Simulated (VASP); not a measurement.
Set up this calculation in VASP 6.6.1, as the native input.

| Property | Result |
| --- | --- |
| Task | single point |
| Functional | r2SCAN |
| Potentials or basis | VASP PAW PBE potentials, release 64 (Cs_sv, Cl) |
| Cutoff | 550 eV |
| k mesh | 4 × 4 × 4 |
| Occupations | gaussian, width 0.1 eV |
| Spin | no spin polarisation |
| Dipole correction | no |
| Further INCAR settings | ALGO = Normal; EDIFF = 1e-06; NBANDS = 15 |

The system is CsCl.

```
CELL_PARAMETERS angstrom
0.00000 3.51000 3.51000
3.51000 0.00000 3.51000
3.51000 3.51000 0.00000
ATOMIC_POSITIONS crystal
Cs 0.00000 0.00000 0.00000
Cl 0.50000 0.50000 0.50000
```

The input as run:

POSCAR

```
CsCl
1.0
    0.0000000000      3.5100000000      3.5100000000
    3.5100000000      0.0000000000      3.5100000000
    3.5100000000      3.5100000000      0.0000000000
Cs Cl
1 1
Direct
    0.0000000000      0.0000000000      0.0000000000
    0.5000000000      0.5000000000      0.5000000000
```

INCAR.step1

```
PREC = Accurate
ENCUT = 550
ISMEAR = 0
SIGMA = 0.1
LREAL = F
LASPH = T
NELM = 120
NBANDS = 15
GGA = PE
ALGO = Normal
EDIFF = 1E-5
LWAVE = T
LCHARG = F
GGA_COMPAT = F
```

INCAR.step2

```
PREC = Accurate
ENCUT = 550
EDIFF = 1E-6
ISMEAR = 0
SIGMA = 0.1
LREAL = F
LASPH = T
NELM = 120
ALGO = Normal
ISIF = 2
LWAVE = F
LCHARG = F
METAGGA = R2SCAN
LMIXTAU = T
NBANDS = 15
ISTART = 1
GGA_COMPAT = F
```

KPOINTS

```
Automatic mesh
0
Gamma
  4 4 4
```

Potentials or basis: VASP PAW PBE potentials, release 64 (Cs_sv, Cl).

Run with:

```bash
$ cat potpaw_PBE.64/Cs_sv/POTCAR potpaw_PBE.64/Cl/POTCAR > POTCAR
$ cp INCAR.step1 INCAR
$ mpirun -np 1 vasp_std > vasp.out
$ cp INCAR.step2 INCAR
$ mpirun -np 1 vasp_std > vasp.out
```

It gave:

The pressure is -0.1 GPa and the band gap on the k mesh is 5.45 eV (least direct gap 5.47 eV).

Caveat: the PAW data sets were made with another functional, which shifts forces and pressure a little; spin-orbit coupling is left out, which moves the levels of the heavy elements.

Wall time 94 s on 1 thread of Intel Xeon 8259CL, with other jobs on the host, peak memory 0.26 GiB.
